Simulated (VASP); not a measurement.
# SnO (P4/nmm) in VASP: settings compared

The runs below take SnO through single point, with PBE+D4, RPBE, LDA, PBEsol.

Program: VASP 6.6.1. These are calculated values, not measurements. Logs are shortened: lines on timing, memory, paths and dates and some standing lists are left out, and cuts for length are marked.

### 1 The cell of the first run

It takes space group P4/nmm (No. 129, tetragonal). Conventional cell: a = 3.836 Å, b = 3.836 Å, c = 4.742 Å, α = 90.00°, β = 90.00°, γ = 90.00°. Within 3.0 Å of Sn (site symmetry 4mm) lie 4 O at 2.24 Å. O (site symmetry -4m2) has 4 Sn at 2.24 Å and 4 O at 2.71 Å within 3.0 Å.

### 2 Single point, PBE+D4

The input, INCAR:

```
SYSTEM = SnO
PREC     = Accurate       ! precision mode
ENCUT    = 1340           ! plane-wave cutoff, eV
EDIFF    = 1E-6           ! SCF threshold, eV
ISMEAR   = -1             ! smearing method
SIGMA    = 0.05           ! smearing width, eV
LREAL    = .False.        ! projectors in reciprocal space
LASPH    = .True.         ! aspherical terms in the spheres
NELM     = 120            ! most SCF steps
ALGO     = Normal         ! electronic algorithm
ISIF     = 2              ! what is computed and relaxed
LWAVE    = .False.        ! write WAVECAR
LCHARG   = .False.        ! write CHGCAR
GGA      = PE             ! functional
IVDW     = 13             ! dispersion correction
NBANDS   = 28             ! bands
GGA_COMPAT= .False.
```

The input, KPOINTS:

```
regular mesh
0
Gamma
  7 7 6
  0 0 0
```

The input, POSCAR:

```
SnO
1.0
    3.8360116472      0.0000000000      0.0000000000
    0.0000000000      3.8360116472      0.0000000000
    0.0000000000      0.0000000000      4.7416873167
Sn O
2 2
Direct
    0.5000000000      0.0000000000      0.7557601449
    0.0000000000      0.5000000000      0.2442398551
    0.0000000000      0.0000000000      0.0000000000
    0.5000000000      0.5000000000      0.0000000000
```

Potentials or basis: VASP PAW PBE potentials, release 64 (Sn_d, O_h).

Command:

```
> cat potpaw_PBE.64/Sn_d/POTCAR potpaw_PBE.64/O_h/POTCAR > POTCAR
> mpirun -np 1 vasp_std > vasp.out
```

OUTCAR:

```text
SYSTEM = SnO
   PREC = Accurate
   ENCUT = 1340
   EDIFF = 1E-6
   ISMEAR = -1
   LREAL = .False.
   LASPH = .True.
   NELM = 120
   ISIF = 2
   GGA = PE
   IVDW = 13

 ion  position               nearest neighbor table
   1  0.500  0.000  0.756-   3 2.24   4 2.24   4 2.24   3 2.24   2 3.57   2 3.57   2 3.57   2 3.57
                             2 3.64   2 3.64   2 3.64   2 3.64
   2  0.000  0.500  0.244-   3 2.24   4 2.24   3 2.24   4 2.24   1 3.57   1 3.57   1 3.57   1 3.57
                             1 3.64   1 3.64   1 3.64   1 3.64
   3  0.000  0.000  0.000-   1 2.24   2 2.24   2 2.24   1 2.24
   4  0.500  0.500  0.000-   1 2.24   2 2.24   1 2.24   2 2.24

  LATTYP: Found a simple tetragonal cell.
 ALAT       =     3.8360116472
 C/A-ratio  =     1.2360982585

  Lattice vectors:

 A1 = (   3.8360116472,   0.0000000000,   0.0000000000)
 A2 = (   0.0000000000,   3.8360116472,   0.0000000000)
 A3 = (   0.0000000000,   0.0000000000,   4.7416873167)

Analysis of symmetry for initial positions (statically):
=====================================================================
 Subroutine PRICEL returns:
 Original cell was already a primitive cell.

 Routine SETGRP: Setting up the symmetry group for a
 simple tetragonal supercell.

 Subroutine GETGRP returns: Found 16 space group operations
 (whereof  8 operations were pure point group operations)
 out of a pool of 16 trial point group operations.

The static configuration has the point symmetry D_2d.
 The point group associated with its full space group is D_4h.

Analysis of symmetry for dynamics (positions and initial velocities):
=====================================================================
 Subroutine PRICEL returns:
 Original cell was already a primitive cell.

 Routine SETGRP: Setting up the symmetry group for a
 simple tetragonal supercell.

 Subroutine GETGRP returns: Found 16 space group operations
 (whereof  8 operations were pure point group operations)
 out of a pool of 16 trial point group operations.

The dynamic configuration has the point symmetry D_2d.
 The point group associated with its full space group is D_4h.

 Subroutine INISYM returns: Found 16 space group operations
 (whereof  8 operations are pure point group operations),
 and found     1 'primitive' translations

----------------------------------------------------------------------------------------

                                     Primitive cell

  volume of cell :      69.7739

  direct lattice vectors                    reciprocal lattice vectors
     3.836011647  0.000000000  0.000000000     0.260687425  0.000000000  0.000000000
     0.000000000  3.836011647  0.000000000     0.000000000  0.260687425  0.000000000
[... 95 lines left out ...]
   ISIF   =      2    stress and relaxation
   ISYM   =      2    0-nonsym 1-usesym 2-fastsym
   POTIM  = 0.5000    time-step for ionic-motion
   TEBEG  =    0.0;   TEEND  =   0.0 temperature during run
   PSTRESS=    0.0 pullay stress
   NELECT =      40.0000    total number of electrons
   NUPDOWN=      -1.0000    fix difference up-down
   EMIN   =  10.00;   EMAX   =-10.00  energy-range for DOS
   EFERMI =   0.00;   METHOD = LEGACY
   ISMEAR =    -1;   SIGMA  =   0.05  broadening in eV -4-tet -1-fermi 0-gaus
   EFERMI_NEDOS =   21; number of points for ismear=-14 and -15
   IALGO  =     38    algorithm
   IMIX   =      4    mixing-type and parameters
     AMIX     =   0.40;   BMIX     =  1.00
     AMIX_MAG =   1.60;   BMIX_MAG =  1.00
  volume/ion in A,a.u.               =      17.44       117.71
  Fermi-wavevector in a.u.,A,eV,Ry     =   1.359974  2.569978 25.164371  1.849529
  Thomas-Fermi vector in A             =   2.486676
   LORBIT       =      0    0 simple, 1 ext, 2 COOP (PROOUT), +10 PAW based schemes
   GGA     = PE    functional components
   LHFCALC =     F    Hartree Fock is set to
   AEXX    =    0.0000 exact exchange contribution
   IVDW    =    13    specifies the selected vdW correction
   LEPSILON=     F    determine dielectric tensor
   LRPA    =     F    only Hartree local field effects (RPA)
 non-spin polarized calculation
  energy-cutoff  :     1340.00
  volume of cell :       69.77
 maximum number of plane-waves:      7809
 NGX is ok and might be reduce to    48

 number of electron      40.0000002 magnetization

 Free energy of the ion-electron system (eV)
  ---------------------------------------------------
  ext. energy  EPLUGINS =         0.00000000
  ---------------------------------------------------
  free energy    TOTEN  =       -22.70050603 eV

  energy without entropy =      -22.69951773  energy(sigma->0) =      -22.70001188

 E-fermi :   7.4676     XC(G=0): -10.3037

 val. band max:        7.3568963847   @ k =   0.0000   0.0000   0.0000
 cond. band min:       7.5786469242   @ k =   0.4286   0.4286   0.0000
 fundamental gap:      0.2217505395
 Fermi energy:         7.4675657013

 k-point     1 :       0.0000    0.0000    0.0000
  band No.  band energies     occupation
      1     -14.5687      2.00000
      2     -14.1754      2.00000
      3     -14.1754      2.00000
      4     -14.1649      2.00000
      5     -14.1355      2.00000
      6     -14.1273      2.00000
[... 733 lines left out ...]
     27      16.1892      0.00000
     28      16.9607      0.00000

 [... further k-points ...]

------------------------ aborting loop because EDIFF is reached ----------------------------------------

  DFT-D4 for vdW energy calculation

  Edisp (eV):   -1.09715

  FORCE on cell =-STRESS in cart. coord.  units (eV):
  Direction    XX          YY          ZZ          XY          YZ          ZX
  --------------------------------------------------------------------------------------
  -------------------------------------------------------------------------------------
  Total       0.04385     0.04385     0.05221     0.00000     0.00000     0.00000
  in kB       1.00686     1.00686     1.19889     0.00000     0.00000     0.00000
  external pressure =        1.07 kB  Pullay stress =        0.00 kB

 VOLUME and BASIS-vectors are now :
 -----------------------------------------------------------------------------
  energy-cutoff  :     1340.00
  volume of cell :       69.77
      direct lattice vectors                 reciprocal lattice vectors
     3.836011647  0.000000000  0.000000000     0.260687425  0.000000000  0.000000000
     0.000000000  3.836011647  0.000000000     0.000000000  0.260687425  0.000000000
     0.000000000  0.000000000  4.741687317     0.000000000  0.000000000  0.210895391

 POSITION                                       TOTAL-FORCE (eV/Angst)
 -----------------------------------------------------------------------------------
      1.91801      0.00000      3.58358         0.000000      0.000000     -0.068702
      0.00000      1.91801      1.15811         0.000000      0.000000      0.068702
      0.00000      0.00000      0.00000        -0.000000      0.000000      0.000000
      1.91801      1.91801      0.00000         0.000000     -0.000000      0.000000
 -----------------------------------------------------------------------------------
    total drift:                                0.000000      0.000000      0.000000

  FREE ENERGIE OF THE ION-ELECTRON SYSTEM (eV)
  ---------------------------------------------------
  free  energy   TOTEN  =       -23.7976564243 eV

  energy  without entropy=      -23.7966681267  energy(sigma->0) =      -23.79716228
```

It took 3.2 min on 1 thread of Intel Xeon Platinum 8488C (Sapphire Rapids), shared host; peak memory 0.52 GiB.

What came out:

```
Free energy                : -23.7977 eV
Pressure                   : 0.1 GPa
Largest force              : 0.069 eV/Å
Band gap on the k mesh     : 0.22 eV (least direct gap 1.95 eV)
Dispersion energy per atom : -0.274 eV
```

Forces in eV/Å, atoms in the order of the input:
```
Sn   0.000  0.000 -0.069
Sn   0.000  0.000  0.069
O    0.000  0.000  0.000
O    0.000  0.000  0.000
```

Levels at points of the mesh, in eV from the valence-band top:
```
           k point  band 16  band 17  band 18  band 19  band 20  band 21  band 22  band 23  band 24  band 25
(0.00, 0.00, 0.00)    -6.10    -3.34    -3.05    -3.05     0.00     2.18     4.52     4.52     4.73     5.90
(0.00, 0.00, 0.50)    -3.43    -3.07    -3.07    -2.97    -2.07     1.73     2.81     2.81     3.56     8.12
```

Caveat: semilocal functionals underestimate gaps, and a narrow one can read as zero; spin-orbit coupling is left out, which moves the levels of the heavy elements.

(Part 1 of 2 ends here.)
